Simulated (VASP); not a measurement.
# AlCo (rocksalt type) (Fm-3m) in VASP: a series of runs, part 2 of 2

VASP 6.6.1. Earlier steps stand in the parts before.

### 3 Single point, PBE (10.98 Å³/atom)

This run uses another cell than the first one, of 10.98 Å³/atom.

The input, INCAR:

```
PREC     = Accurate       # precision mode
ENCUT    = 520            # plane-wave cutoff, eV
EDIFF    = 1E-6           # SCF threshold, eV
ISMEAR   = -1             # smearing method
SIGMA    = 0.05           # smearing width, eV
LREAL    = F              # projectors in reciprocal space
LASPH    = T              # aspherical terms in the spheres
NELM     = 60             # most SCF steps
ALGO     = Normal         # electronic algorithm
ISIF     = 2              # what is computed and relaxed
LWAVE    = F              # write WAVECAR
LCHARG   = F              # write CHGCAR
GGA      = PE             # functional
NBANDS   = 13             # bands
```

The input, KPOINTS:

```
Automatic mesh
0
Gamma
  15 15 15
```

The input, POSCAR:

```
AlCo
1.0
    0.0000000000      2.2227257503      2.2227257503
    2.2227257503      0.0000000000      2.2227257503
    2.2227257503      2.2227257503      0.0000000000
Co Al
1 1
Direct
    0.0000000000      0.0000000000      0.0000000000
    0.5000000000      0.5000000000      0.5000000000
```

Potentials or basis: VASP PAW PBE potentials, release 64 (Co, Al).

On the command line:

```console
$ cat potpaw_PBE.64/Co/POTCAR potpaw_PBE.64/Al/POTCAR > POTCAR
$ mpirun -np 1 vasp_std > vasp.out
```

OUTCAR:

```text
PREC = Accurate
   ENCUT = 520
   EDIFF = 1E-6
   ISMEAR = -1
   LREAL = F
   LASPH = T
   NELM = 60
   ISIF = 2
   GGA = PE

 ion  position               nearest neighbor table
   1  0.000  0.000  0.000-   2 2.22   2 2.22   2 2.22   2 2.22   2 2.22   2 2.22
   2  0.500  0.500  0.500-   1 2.22   1 2.22   1 2.22   1 2.22   1 2.22   1 2.22

  LATTYP: Found a face centered cubic cell.
 ALAT       =     4.4454515006

  Lattice vectors:

 A1 = (   0.0000000000,   2.2227257503,   2.2227257503)
 A2 = (   2.2227257503,   0.0000000000,   2.2227257503)
 A3 = (   2.2227257503,   2.2227257503,   0.0000000000)

Analysis of symmetry for initial positions (statically):
=====================================================================
 Subroutine PRICEL returns:
 Original cell was already a primitive cell.

 Routine SETGRP: Setting up the symmetry group for a
 face centered cubic supercell.

 Subroutine GETGRP returns: Found 48 space group operations
 (whereof 48 operations were pure point group operations)
 out of a pool of 48 trial point group operations.

The static configuration has the point symmetry O_h .
[... 172 lines left out ...]
      4       9.1827      2.00000
      5       9.4550      2.00000
      6       9.4550      2.00000
      7      20.2395      0.00000
      8      20.2395      0.00000
      9      20.2395      0.00000
     10      23.5142      0.00000
     11      23.7465      0.00000
     12      23.7465      0.00000
     13      23.7465      0.00000
[... 354 lines left out ...]
  band No.  band energies     occupation
      1       0.9144      2.00000
      2       8.7460      2.00000
      3       9.0116      2.00000
      4       9.3403      2.00000
      5       9.4547      2.00000
      6       9.6552      2.00000
      7      17.3180      0.00000
      8      18.0872      0.00000
      9      20.2959      0.00000
     10      21.3139      0.00000
     11      22.2380      0.00000
     12      25.6090      0.00000
     13      25.8552      0.00000

 [... further k-points ...]

------------------------ aborting loop because EDIFF is reached ----------------------------------------

  FORCE on cell =-STRESS in cart. coord.  units (eV):
  Direction    XX          YY          ZZ          XY          YZ          ZX
  --------------------------------------------------------------------------------------
  -------------------------------------------------------------------------------------
  Total        5.8562199      5.8562199      5.8562199      0.0000000      0.0000000     -0.0000000
  in kB      427.2089299    427.2089299    427.2089299      0.0000000      0.0000000     -0.0000000
  external PRESSURE =     427.2089299 kB  Pullay stress =       0.0000000 kB

 VOLUME and BASIS-vectors are now :
 -----------------------------------------------------------------------------
  energy-cutoff  :      520.00
  volume of cell :       21.96
      direct lattice vectors                 reciprocal lattice vectors
     0.000000000  2.222725750  2.222725750    -0.224949029  0.224949029  0.224949029
     2.222725750  0.000000000  2.222725750     0.224949029 -0.224949029  0.224949029
     2.222725750  2.222725750  0.000000000     0.224949029  0.224949029 -0.224949029

 POSITION                                       TOTAL-FORCE (eV/Angst)
 -----------------------------------------------------------------------------------
      0.00000      0.00000      0.00000        -0.000000      0.000000     -0.000000
      2.22273      2.22273      2.22273         0.000000     -0.000000      0.000000
 -----------------------------------------------------------------------------------
    total drift:                                0.000000     -0.000000     -0.000000

  FREE ENERGIE OF THE ION-ELECTRON SYSTEM (eV)
  ---------------------------------------------------
  free  energy   TOTEN  =        -9.7339286569 eV

  energy  without entropy=       -9.7262458744  energy(sigma->0) =       -9.73008727
```

stdout:

```text
POSCAR found type information on POSCAR CoAl
 POSCAR found :  2 types and       2 ions
 scaLAPACK will be used
 LDA part: xc-table for (Slater+PW92), standard interpolation
 POSCAR, INCAR and KPOINTS ok, starting setup
 FFT: planning ... GRIDC
 FFT: planning ... GRID_SOFT
 FFT: planning ... GRID
 WAVECAR not read
 entering main loop
```

It took 49 s on 1 thread of Intel Xeon 8259CL, shared host; peak memory 0.16 GiB.

What came out:

```
Free energy            : -9.7339 eV
Pressure               : 42.7 GPa
Band gap on the k mesh : zero (bands 6 and 7 overlap by 0.12 eV)
```

Levels at points of the mesh, in eV from the Fermi level:
```tsv
k point	band 2	band 3	band 4	band 5	band 6	band 7	band 8	band 9	band 10	band 11
(0.00, 0.00, 0.00)	-2.12	-2.12	-2.12	-1.85	-1.85	8.94	8.94	8.94	12.21	12.44
```

Caveat: the cell stands under pressure; the run has no spin polarisation. Spin polarisation is off, so any magnetic state and its effect on volume and gap are missing.

### 4 Single point, PBE (12.08 Å³/atom)

This run uses another cell than the first one, of 12.08 Å³/atom.

The input, INCAR:

```
ALGO = Normal
EDIFF = 1E-6
ENCUT = 520
GGA = PE
ISIF = 2
ISMEAR = -1
LASPH = T
LCHARG = F
LREAL = F
LWAVE = F
NBANDS = 13
NELM = 100
PREC = Accurate
SIGMA = 0.05
```

The input, KPOINTS:

```
k-points
0
Gamma
  15 15 15
```

The input, POSCAR:

```
AlCo
1.0
    0.0000000000      2.2944755942      2.2944755942
    2.2944755942      0.0000000000      2.2944755942
    2.2944755942      2.2944755942      0.0000000000
Co Al
1 1
Direct
    0.0000000000      0.0000000000      0.0000000000
    0.5000000000      0.5000000000      0.5000000000
```

On the command line:

```console
$ cat potpaw_PBE.64/Co/POTCAR potpaw_PBE.64/Al/POTCAR > POTCAR
$ mpirun -np 1 vasp_std > vasp.out
```

It took 46 s on 1 thread of Intel Xeon 8259CL, shared host; peak memory 0.17 GiB.

The run converged. Its results:

```yaml
Free_energy: -10.1534 eV
Pressure: 20.0 GPa
Band_gap_on_the_k_mesh: zero (bands 6 and 7 overlap by 0.09 eV)
```

Levels at points of the mesh, in eV from the Fermi level:
```
           k point  band 2  band 3  band 4  band 5  band 6  band 7  band 8  band 9  band 10  band 11
(0.00, 0.00, 0.00)   -1.78   -1.78   -1.78   -1.57   -1.57    8.19    8.19    8.19    11.88    11.88
```

Caveat: the cell stands under pressure; the run has no spin polarisation. Spin polarisation is off, so any magnetic state and its effect on volume and gap are missing.

### 5 Single point, PBE (12.90 Å³/atom)

This run uses another cell than the first one, of 12.90 Å³/atom.

The input, INCAR:

```
SYSTEM = AlCo
PREC = Accurate ; ENCUT = 520
EDIFF = 1E-7 ; ISMEAR = -1
SIGMA = 0.05 ; LREAL = .FALSE.
LASPH = .TRUE. ; NELM = 60
ALGO = Normal ; ISIF = 2
LWAVE = .FALSE. ; LCHARG = .FALSE.
GGA = PE ; NBANDS = 13
```

The input, KPOINTS:

```
regular mesh
0
G
  15 15 15
  0 0 0
```

The input, POSCAR:

```
AlCo
1.0
    0.0000000000      2.3454805526      2.3454805526
    2.3454805526      0.0000000000      2.3454805526
    2.3454805526      2.3454805526      0.0000000000
Co Al
1 1
Direct
    0.0000000000      0.0000000000      0.0000000000
    0.5000000000      0.5000000000      0.5000000000
```

Potentials or basis: VASP PAW PBE potentials, release 64 (Co, Al).

On the command line:

```console
$ cat potpaw_PBE.64/Co/POTCAR potpaw_PBE.64/Al/POTCAR > POTCAR
$ mpirun -np 1 vasp_std > vasp.out
```

OUTCAR:

```text
SYSTEM = AlCo
   PREC = Accurate
   ENCUT = 520
   EDIFF = 1E-7
   ISMEAR = -1
   LREAL = .FALSE.
   LASPH = .TRUE.
   NELM = 60
   ISIF = 2
   GGA = PE

 ion  position               nearest neighbor table
   1  0.000  0.000  0.000-   2 2.35   2 2.35   2 2.35   2 2.35   2 2.35   2 2.35
   2  0.500  0.500  0.500-   1 2.35   1 2.35   1 2.35   1 2.35   1 2.35   1 2.35

  LATTYP: Found a face centered cubic cell.
 ALAT       =     4.6909611052

  Lattice vectors:

[... 569 lines left out ...]
 [... further k-points ...]

------------------------ aborting loop because EDIFF is reached ----------------------------------------

  FORCE on cell =-STRESS in cart. coord.  units (eV):
  Direction    XX          YY          ZZ          XY          YZ          ZX
  --------------------------------------------------------------------------------------
  -------------------------------------------------------------------------------------
  Total        1.3574674      1.3574674      1.3574674     -0.0000000     -0.0000000      0.0000000
  in kB       84.2780533     84.2780533     84.2780533     -0.0000000     -0.0000000      0.0000000
  external PRESSURE =      84.2780533 kB  Pullay stress =       0.0000000 kB

 VOLUME and BASIS-vectors are now :
 -----------------------------------------------------------------------------
  energy-cutoff  :      520.00
  volume of cell :       25.81
      direct lattice vectors                 reciprocal lattice vectors
     0.000000000  2.345480553  2.345480553    -0.213175931  0.213175931  0.213175931
     2.345480553  0.000000000  2.345480553     0.213175931 -0.213175931  0.213175931
     2.345480553  2.345480553  0.000000000     0.213175931  0.213175931 -0.213175931

 POSITION                                       TOTAL-FORCE (eV/Angst)
 -----------------------------------------------------------------------------------
      0.00000      0.00000      0.00000         0.000000     -0.000000      0.000000
      2.34548      2.34548      2.34548        -0.000000      0.000000     -0.000000
 -----------------------------------------------------------------------------------
    total drift:                               -0.000000     -0.000000      0.000000

  FREE ENERGIE OF THE ION-ELECTRON SYSTEM (eV)
  ---------------------------------------------------
  free  energy   TOTEN  =       -10.2969225839 eV

  energy  without entropy=      -10.2860147571  energy(sigma->0) =      -10.29146867
```

OSZICAR:

```text
N       E                     dE             d eps       ncg     rms          rms(c)
DAV:   1     0.369968518106E+02    0.36997E+02   -0.51617E+03  3176   0.946E+02
DAV:   2    -0.944159579998E+01   -0.46438E+02   -0.42450E+02  3310   0.167E+02
DAV:   3    -0.110654374773E+02   -0.16238E+01   -0.16080E+01  3868   0.359E+01
DAV:   4    -0.110923126318E+02   -0.26875E-01   -0.26867E-01  3858   0.416E+00
DAV:   5    -0.110930809511E+02   -0.76832E-03   -0.76830E-03  3925   0.713E-01    0.918E+00
DAV:   6    -0.129483054430E+02   -0.18552E+01   -0.33861E+01  3700   0.714E+01    0.128E+01
DAV:   7    -0.103012276916E+02    0.26471E+01   -0.14613E+01  3780   0.478E+01    0.105E+00
DAV:   8    -0.103017770763E+02   -0.54938E-03   -0.10614E-01  3710   0.251E+00    0.765E-01
DAV:   9    -0.102970086582E+02    0.47684E-02   -0.17074E-02  4210   0.138E+00    0.121E-01
DAV:  10    -0.102969254926E+02    0.83166E-04   -0.50524E-04  4710   0.257E-01    0.569E-02
DAV:  11    -0.102969221123E+02    0.33803E-05   -0.20516E-05  4797   0.400E-02    0.591E-03
DAV:  12    -0.102969224994E+02   -0.38704E-06   -0.38555E-07  3630   0.458E-03    0.365E-03
DAV:  13    -0.102969225839E+02   -0.84470E-07   -0.66800E-08  2050   0.294E-03
   1 F= -.10296923E+02 E0= -.10291469E+02  d E =-.109078E-01
```

It took 1.7 min on 1 thread of Intel Xeon 8259CL, shared host; peak memory 0.19 GiB.

Results:

```yaml
Free_energy: -10.2969 eV
Pressure: 8.4 GPa
Band_gap_on_the_k_mesh: zero (bands 6 and 7 overlap by 0.09 eV)
```

Caveat: the cell stands under pressure; the run has no spin polarisation.

### 6 Summary

```csv
cell,gap on the mesh (eV),pressure (GPa)
"a = 3.035 Å, angles 60.0°, 2 atoms",none,78.1
"a = 3.143 Å, angles 60.0°, 2 atoms",none,42.7
"a = 3.245 Å, angles 60.0°, 2 atoms",none,20.0
"a = 3.317 Å, angles 60.0°, 2 atoms",none,8.4
```

Alike in all rows: task single point; level PBE; potentials or basis VASP PAW PBE potentials, release 64 (Co, Al); no spin polarisation; k mesh 15 × 15 × 15; cutoff (eV) 520; smearing fermi-dirac 0.05 eV.

Caveats: the cell stands under pressure; the run has no spin polarisation.

Absolute energies hang on the potentials; compare differences alone.
